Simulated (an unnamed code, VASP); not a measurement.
# MoS2: VASP beside the unnamed code

```
CELL_PARAMETERS angstrom
-1.58000 -0.91221 -6.11000
1.58000 0.91221 -12.22000
1.58000 -2.73664 0.00000
ATOMIC_POSITIONS crystal
Mo 0.00000 0.00000 0.00000
Mo 0.00000 0.50000 0.50000
S 0.75000 0.75000 0.00000
S 0.75000 0.25000 0.50000
S 0.58300 0.58300 0.00000
S 0.58300 0.08300 0.50000
```

Alike in both runs: task single point; functional PBE; k mesh 7 × 4 × 6; occupations fermi-dirac, width 0.1 eV; collinear spin; Hubbard terms Mo d U = 2.9 eV.

|  | VASP | unnamed code |
| --- | --- | --- |
| version | VASP 6.6.1 | unnamed code |
| potentials or method | VASP PAW PBE potentials, release 64 (Mo_sv, S) | PAW, plane waves, scalar-relativistic |
| plane-wave cutoff (eV) | 520 | 420 |
| valence electrons in the cell | 52 | 52 |

VASP gave:

```
pressure (GPa)                                                : 8.1
traceless stress, the component that is largest in VASP (GPa) : 2.52
rms of the force components (eV/Å)                            : 0.406
```

Q: Which values does the unnamed code return?

A: Pressure (GPa): 6.5; traceless stress, the component that is largest in VASP (GPa): 2.38; rms of the force components (eV/Å): 0.316.

The programs project onto different local orbitals, so the same U acts differently, and such runs can settle in different states. Atom by atom the forces differ by 0.090 eV/Å (rms over components). The unnamed code's warnings: no starting moments.
